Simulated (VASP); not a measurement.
# BaPb26S27 (a cell with a defect) in VASP: single point with PBE

Aim: the single point of BaPb26S27 (a cell with a defect) with PBE.

Program: VASP 6.6.1. These are calculated values, not measurements. Logs are shortened: lines on timing, memory, paths and dates and some standing lists are left out, and cuts for length are marked.

### 1 The cell of the first run

The cell holds a defect, 54 atoms: a = 12.583 Å, b = 12.583 Å, c = 12.583 Å, α = 60.00°, β = 60.00°, γ = 60.00°.

### 2 Single point, PBE

The input, INCAR:

```
SYSTEM = BaPb26S27
PREC     = Accurate       ! precision mode
ENCUT    = 520            ! plane-wave cutoff, eV
EDIFF    = 1E-6           ! SCF threshold, eV
ISMEAR   = -1             ! smearing method
SIGMA    = 0.01           ! smearing width, eV
LREAL    = Auto         
LASPH    = .TRUE.         ! aspherical terms in the spheres
NELM     = 80             ! most SCF steps
ALGO     = Normal         ! electronic algorithm
ISIF     = 2              ! what is computed and relaxed
LWAVE    = .FALSE.        ! write WAVECAR
LCHARG   = .FALSE.        ! write CHGCAR
GGA      = PE             ! functional
NBANDS   = 301            ! bands
LUSENCCL = .FALSE.
```

The input, KPOINTS:

```
regular mesh
0
G
  2 2 2
  0 0 0
```

The input, POSCAR:

```
BaPb26S27
1.0
    0.0000000000      8.8972500000      8.8972500000
    8.8972500000      0.0000000000      8.8972500000
    8.8972500000      8.8972500000      0.0000000000
Ba Pb S
1 26 27
Direct
    0.0000000000      0.0000000000      0.0000000000
    0.0000000000      0.0000000000      0.3346592375
    0.0000000000      0.0000000000      0.6653407625
    0.0000000000      0.3346592375      0.0000000000
    0.0001383606      0.3332872131      0.3332872131
    0.0000000000      0.3346592375      0.6653407625
    0.0000000000      0.6653407625      0.0000000000
    0.0000000000      0.6653407625      0.3346592375
   -0.0001383606      0.6667127869      0.6667127869
    0.3346592375      0.0000000000      0.0000000000
    0.3332872131      0.0001383606      0.3332872131
    0.3346592375      0.0000000000      0.6653407625
    0.3332872131      0.3332872131      0.0001383606
    0.3332872131      0.3332872131      0.3332872131
    0.3343647907      0.3343647907      0.6656352093
    0.3346592375      0.6653407625      0.0000000000
    0.3343647907      0.6656352093      0.3343647907
    0.3343647907      0.6656352093      0.6656352093
    0.6653407625      0.0000000000      0.0000000000
    0.6653407625      0.0000000000      0.3346592375
    0.6667127869     -0.0001383606      0.6667127869
    0.6653407625      0.3346592375      0.0000000000
    0.6656352093      0.3343647907      0.3343647907
    0.6656352093      0.3343647907      0.6656352093
    0.6667127869      0.6667127869     -0.0001383606
    0.6656352093      0.6656352093      0.3343647907
    0.6667127869      0.6667127869      0.6667127869
    0.1668263241      0.1668263241      0.1668263241
    0.1668263241      0.1668263241      0.4995210276
    0.1710467538      0.1710467538      0.8289532462
    0.1668263241      0.4995210276      0.1668263241
    0.1659753458      0.5000000000      0.5000000000
    0.1659753458      0.5000000000      0.8340246542
    0.1710467538      0.8289532462      0.1710467538
    0.1659753458      0.8340246542      0.5000000000
    0.1710467538      0.8289532462      0.8289532462
    0.4995210276      0.1668263241      0.1668263241
    0.5000000000      0.1659753458      0.5000000000
    0.5000000000      0.1659753458      0.8340246542
    0.5000000000      0.5000000000      0.1659753458
    0.5000000000      0.5000000000      0.5000000000
    0.5000000000      0.5000000000      0.8340246542
    0.5000000000      0.8340246542      0.1659753458
    0.5000000000      0.8340246542      0.5000000000
    0.5004789724      0.8331736759      0.8331736759
    0.8289532462      0.1710467538      0.1710467538
    0.8340246542      0.1659753458      0.5000000000
    0.8289532462      0.1710467538      0.8289532462
    0.8340246542      0.5000000000      0.1659753458
    0.8340246542      0.5000000000      0.5000000000
    0.8331736759      0.5004789724      0.8331736759
    0.8289532462      0.8289532462      0.1710467538
    0.8331736759      0.8331736759      0.5004789724
    0.8331736759      0.8331736759      0.8331736759
```

Potentials or basis: VASP PAW PBE potentials, release 64 (Ba_sv, Pb_d, S).

The run is started by

```console
> cat potpaw_PBE.64/Ba_sv/POTCAR potpaw_PBE.64/Pb_d/POTCAR potpaw_PBE.64/S/POTCAR > POTCAR
> mpirun -np 1 vasp_std > vasp.out
```

OUTCAR:

```text
SYSTEM = BaPb26S27
   PREC = Accurate
   ENCUT = 520
   EDIFF = 1E-6
   ISMEAR = -1
   LREAL = Auto
   LASPH = .TRUE.
   NELM = 80
   ISIF = 2
   GGA = PE

 ion  position               nearest neighbor table
   1  0.000  0.000  0.000-  30 3.04  34 3.04  36 3.04  46 3.04  48 3.04  52 3.04  10 4.21  12 4.21
                            16 4.21  19 4.21  20 4.21  22 4.21   2 4.21   3 4.21   4 4.21   6 4.21
   2  0.000  0.000  0.335-  35 2.95  47 2.95  53 2.97  28 2.97  34 2.98  46 2.98   1 4.21
   3  0.000  0.000  0.665-  35 2.95  47 2.95  29 2.97  54 2.97  48 2.98  36 2.98   1 4.21
   4  0.000  0.335  0.000-  33 2.95  49 2.95  51 2.97  28 2.97  30 2.98  46 2.98   1 4.21
   5  0.000  0.333  0.333-  28 2.96  29 2.96  31 2.96  47 2.97  49 2.97  50 2.97
   6  0.000  0.335  0.665-  32 2.95  50 2.95  29 2.97  51 2.97  30 2.98  48 2.98   1 4.21
   7  0.000  0.665  0.000-  33 2.95  49 2.95  31 2.97  54 2.97  52 2.98  36 2.98   1 4.21
   8  0.000  0.665  0.335-  32 2.95  50 2.95  31 2.97  53 2.97  52 2.98  34 2.98   1 4.21
   9  1.000  0.667  0.667-  54 2.96  53 2.96  51 2.96  35 2.97  33 2.97  32 2.97
  10  0.335  0.000  0.000-  39 2.95  43 2.95  45 2.97  28 2.97  34 2.98  30 2.98   1 4.21
  11  0.333  0.000  0.333-  28 2.96  29 2.96  37 2.96  35 2.97  43 2.97  44 2.97
  12  0.335  0.000  0.665-  38 2.95  44 2.95  29 2.97  45 2.97  36 2.98  30 2.98   1 4.21
  13  0.333  0.333  0.000-  28 2.96  31 2.96  37 2.96  33 2.97  39 2.97  42 2.97
  14  0.333  0.333  0.333-  31 2.96  37 2.96  29 2.96  32 2.97  38 2.97  40 2.97
  15  0.334  0.334  0.666-  30 2.91  41 2.95  33 2.97  38 2.97  39 2.97  32 2.97
  16  0.335  0.665  0.000-  40 2.95  42 2.95  31 2.97  45 2.97  36 2.98  34 2.98   1 4.21
  17  0.334  0.666  0.334-  34 2.91  41 2.95  35 2.97  40 2.97  32 2.97  43 2.97
  18  0.334  0.666  0.666-  36 2.91  41 2.95  33 2.97  35 2.97  42 2.97  44 2.97
[... 34 lines left out ...]
  53  0.833  0.833  0.500-   9 2.96  21 2.96  27 2.96   2 2.97   8 2.97  20 2.97
  54  0.833  0.833  0.833-   9 2.96  21 2.96  25 2.96  19 2.97   7 2.97   3 2.97

  LATTYP: Found a face centered cubic cell.
 ALAT       =    17.7945000000

  Lattice vectors:

 A1 = (   0.0000000000,   8.8972500000,   8.8972500000)
 A2 = (   8.8972500000,   0.0000000000,   8.8972500000)
 A3 = (   8.8972500000,   8.8972500000,   0.0000000000)

Analysis of symmetry for initial positions (statically):
=====================================================================
 Subroutine PRICEL returns:
 Original cell was already a primitive cell.

 Routine SETGRP: Setting up the symmetry group for a
 face centered cubic supercell.

 Subroutine GETGRP returns: Found 48 space group operations
 (whereof 48 operations were pure point group operations)
 out of a pool of 48 trial point group operations.

The static configuration has the point symmetry O_h .

Analysis of symmetry for dynamics (positions and initial velocities):
=====================================================================
 Subroutine PRICEL returns:
 Original cell was already a primitive cell.

 Routine SETGRP: Setting up the symmetry group for a
 face centered cubic supercell.

 Subroutine GETGRP returns: Found 48 space group operations
 (whereof 48 operations were pure point group operations)
 out of a pool of 48 trial point group operations.

The dynamic configuration has the point symmetry O_h .

 Subroutine INISYM returns: Found 48 space group operations
 (whereof 48 operations are pure point group operations),
 and found     1 'primitive' translations

----------------------------------------------------------------------------------------

                                     Primitive cell

  volume of cell :    1408.6314

  direct lattice vectors                    reciprocal lattice vectors
     0.000000000  8.897250000  8.897250000    -0.056197140  0.056197140  0.056197140
     8.897250000  0.000000000  8.897250000     0.056197140 -0.056197140  0.056197140
     8.897250000  8.897250000  0.000000000     0.056197140  0.056197140 -0.056197140

  length of vectors
    12.582611618 12.582611618 12.582611618     0.097336301  0.097336301  0.097336301

  position of ions in fractional coordinates (direct lattice)
     0.000000000  0.000000000  0.000000000
     0.000000000  0.000000000  0.334659237
     0.000000000  0.000000000  0.665340763
[... 120 lines left out ...]
    -0.028098570  0.028098570  0.028098570     0.500000000  0.000000000  0.000000000
     0.028098570 -0.028098570  0.028098570     0.000000000  0.500000000  0.000000000
     0.028098570  0.028098570 -0.028098570     0.000000000  0.000000000  0.500000000

  Length of vectors
     0.048668150  0.048668150  0.048668150

  Shift w.r.t. Gamma in fractional coordinates (k-lattice)
     0.000000000  0.000000000  0.000000000

 Subroutine IBZKPT returns following result:
 ===========================================

 Found      3 irreducible k-points:

 Following reciprocal coordinates:
            Coordinates               Weight
  0.000000  0.000000  0.000000      1.000000
  0.500000  0.000000  0.000000      4.000000
  0.500000  0.500000  0.000000      3.000000
   k-points           NKPTS =      3   k-points in BZ     NKDIM =      3   number of bands    NBANDS=    301
   number of dos      NEDOS =    301   number of ions     NIONS =     54
   total plane-waves  NPLWV = 884736
   dimension x,y,z NGX =    96 NGY =   96 NGZ =   96
   dimension x,y,z NGXF=   192 NGYF=  192 NGZF=  192
   ions per type =               1  26  27
   NGX,Y,Z   is equivalent  to a cutoff of  12.68, 12.68, 12.68 a.u.
   NGXF,Y,Z  is equivalent  to a cutoff of  25.37, 25.37, 25.37 a.u.
 SYSTEM =  BaPb26S27
   PREC   = accura    normal or accurate (medium, high low for compatibility)
   ISTART =      0    job   : 0-new  1-cont  2-samecut
   ICHARG =      2    charge: 1-file 2-atom 10-const
   ISPIN  =      1    spin polarized calculation?
   LNONCOLLINEAR =      F non collinear calculations
   LSORBIT =      F    spin-orbit coupling
   LASPH  =      T    aspherical Exc in radial PAW
   ENCUT  =  520.0 eV  38.22 Ry    6.18 a.u.  23.40 23.40 23.40*2*pi/ulx,y,z
   NELM   =     80;   NELMIN=  2; NELMDL= -5     # of ELM steps
   EDIFF  = 0.1E-05   stopping-criterion for ELM
   LREAL  =      T    real-space projection
   EDIFFG = 0.1E-04   stopping-criterion for IOM
   NSW    =      0    number of steps for IOM
   IBRION =     -1    ionic relax: 0-MD 1-quasi-New 2-CG
   NFREE  =      0    steps in history (QN), initial steepest desc. (CG)
   ISIF   =      2    stress and relaxation
   ISYM   =      2    0-nonsym 1-usesym 2-fastsym
   POTIM  = 0.5000    time-step for ionic-motion
   TEBEG  =    0.0;   TEEND  =   0.0 temperature during run
   PSTRESS=    0.0 pullay stress
   NELECT =     536.0000    total number of electrons
   NUPDOWN=      -1.0000    fix difference up-down
   EMIN   =  10.00;   EMAX   =-10.00  energy-range for DOS
   EFERMI =   0.00;   METHOD = LEGACY
   ISMEAR =    -1;   SIGMA  =   0.01  broadening in eV -4-tet -1-fermi 0-gaus
   EFERMI_NEDOS =   21; number of points for ismear=-14 and -15
   IALGO  =     38    algorithm
   IMIX   =      4    mixing-type and parameters
     AMIX     =   0.40;   BMIX     =  1.00
     AMIX_MAG =   1.60;   BMIX_MAG =  1.00
  volume/ion in A,a.u.               =      26.09       176.04
  Fermi-wavevector in a.u.,A,eV,Ry     =   1.186308  2.241796 19.147828  1.407326
  Thomas-Fermi vector in A             =   2.322483
   LORBIT       =      0    0 simple, 1 ext, 2 COOP (PROOUT), +10 PAW based schemes
   GGA     = PE    functional components
   LHFCALC =     F    Hartree Fock is set to
   AEXX    =    0.0000 exact exchange contribution
   IVDW    =     0    specifies the selected vdW correction
   LEPSILON=     F    determine dielectric tensor
   LRPA    =     F    only Hartree local field effects (RPA)
 non-spin polarized calculation
  energy-cutoff  :      520.00
  volume of cell :     1408.63
 maximum number of plane-waves:     38013
 NGX is ok and might be reduce to    96

 number of electron     535.9999962 magnetization

 Free energy of the ion-electron system (eV)
  ---------------------------------------------------
  ext. energy  EPLUGINS =         0.00000000
  ---------------------------------------------------
  free energy    TOTEN  =      -237.60271492 eV

  energy without entropy =     -237.60271492  energy(sigma->0) =     -237.60271492

 E-fermi :   5.9619     XC(G=0):  -9.6793

 val. band max:        5.6973191716   @ k =   0.5000   0.0000   0.0000
 cond. band min:       6.2173582572   @ k =   0.5000   0.0000   0.0000
 fundamental gap:      0.5200390856
 Fermi energy:         5.9618802299

 k-point     1 :       0.0000    0.0000    0.0000
  band No.  band energies     occupation
      1     -21.3255      2.00000
      2     -11.1425      2.00000
      3     -11.1425      2.00000
      4     -11.1425      2.00000
      5     -11.1425      2.00000
      6     -11.1322      2.00000
[... 838 lines left out ...]
    279       7.8078      0.00000
    280       7.8078      0.00000
 [bands above 280 left out]

------------------------ aborting loop because EDIFF is reached ----------------------------------------

  FORCE on cell =-STRESS in cart. coord.  units (eV):
  Direction    XX          YY          ZZ          XY          YZ          ZX
  --------------------------------------------------------------------------------------
  -------------------------------------------------------------------------------------
  Total       23.6717905     23.6717905     23.6717905      0.0000000     -0.0000000      0.0000000
  in kB       26.9242933     26.9242933     26.9242933      0.0000000     -0.0000000      0.0000000
  external PRESSURE =      26.9242933 kB  Pullay stress =       0.0000000 kB

 VOLUME and BASIS-vectors are now :
 -----------------------------------------------------------------------------
  energy-cutoff  :      520.00
  volume of cell :     1408.63
      direct lattice vectors                 reciprocal lattice vectors
     0.000000000  8.897250000  8.897250000    -0.056197140  0.056197140  0.056197140
     8.897250000  0.000000000  8.897250000     0.056197140 -0.056197140  0.056197140
     8.897250000  8.897250000  0.000000000     0.056197140  0.056197140 -0.056197140

 POSITION                                       TOTAL-FORCE (eV/Angst)
 -----------------------------------------------------------------------------------
      0.00000      0.00000      0.00000         0.000000      0.000000      0.000000
      2.97755      2.97755      0.00000         0.003754      0.003754      0.000000
      5.91970      5.91970      0.00000        -0.003754     -0.003754      0.000000
      2.97755      0.00000      2.97755         0.003754      0.000000      0.003754
      5.93068      2.96657      2.96657         0.003518     -0.003518     -0.003518
      8.89725      5.91970      2.97755         0.000000     -0.003754      0.003754
[... 46 lines left out ...]
     11.86584     11.86584     14.82591        -0.001956     -0.001956      0.001956
     14.82591     14.82591     14.82591         0.001956      0.001956      0.001956
 -----------------------------------------------------------------------------------
    total drift:                                0.000000      0.000000      0.000000

  FREE ENERGIE OF THE ION-ELECTRON SYSTEM (eV)
  ---------------------------------------------------
  free  energy   TOTEN  =      -237.6027149165 eV

  energy  without entropy=     -237.6027149165  energy(sigma->0) =     -237.60271492
```

Wall time 2.2 min (1 × NVIDIA H100 80GB with 1 thread of AMD EPYC 7R13 (Zen 3), shared host); peak memory 2.5 GiB.

Results:

```
Free energy            : -237.6027 eV
Pressure               : 2.7 GPa
Largest force          : 0.089 eV/Å
Band gap on the k mesh : 0.52 eV
```

Forces on the atoms (eV/Å):
```
Ba   0.000  0.000  0.000
Pb   0.004  0.004  0.000
Pb  -0.004 -0.004  0.000
Pb   0.004  0.000  0.004
Pb   0.004 -0.004 -0.004
Pb   0.000 -0.004  0.004
Pb  -0.004  0.000 -0.004
Pb   0.000  0.004 -0.004
Pb  -0.004  0.004  0.004
Pb   0.000  0.004  0.004
Pb  -0.004  0.004 -0.004
Pb  -0.004  0.000  0.004
Pb  -0.004 -0.004  0.004
Pb   0.004  0.004  0.004
Pb   0.000  0.000  0.001
Pb  -0.004  0.004  0.000
Pb   0.000  0.001  0.000
Pb  -0.001  0.000  0.000
Pb   0.000 -0.004 -0.004
Pb   0.004  0.000 -0.004
Pb   0.004 -0.004  0.004
Pb   0.004 -0.004  0.000
Pb   0.001  0.000  0.000
Pb   0.000 -0.001  0.000
Pb   0.004  0.004 -0.004
Pb   0.000  0.000 -0.001
Pb  -0.004 -0.004 -0.004
S   -0.002 -0.002 -0.002
S    0.002  0.002 -0.002
S    0.000  0.000  0.089
S    0.002 -0.002  0.002
S    0.000 -0.004 -0.004
S    0.004  0.000 -0.004
S    0.000  0.089  0.000
S    0.004 -0.004  0.000
S   -0.089  0.000  0.000
S   -0.002  0.002  0.002
S   -0.004  0.000 -0.004
S    0.000  0.004 -0.004
S   -0.004 -0.004  0.000
S    0.000  0.000  0.000
S    0.004  0.004  0.000
S    0.000 -0.004  0.004
S    0.004  0.000  0.004
S    0.002 -0.002 -0.002
S    0.089  0.000  0.000
S   -0.004  0.004  0.000
S    0.000 -0.089  0.000
S   -0.004  0.000  0.004
S    0.000  0.004  0.004
S   -0.002  0.002 -0.002
S    0.000  0.000 -0.089
S   -0.002 -0.002  0.002
S    0.002  0.002  0.002
```

Caveat: spin-orbit coupling is left out, which moves the levels of the heavy elements.
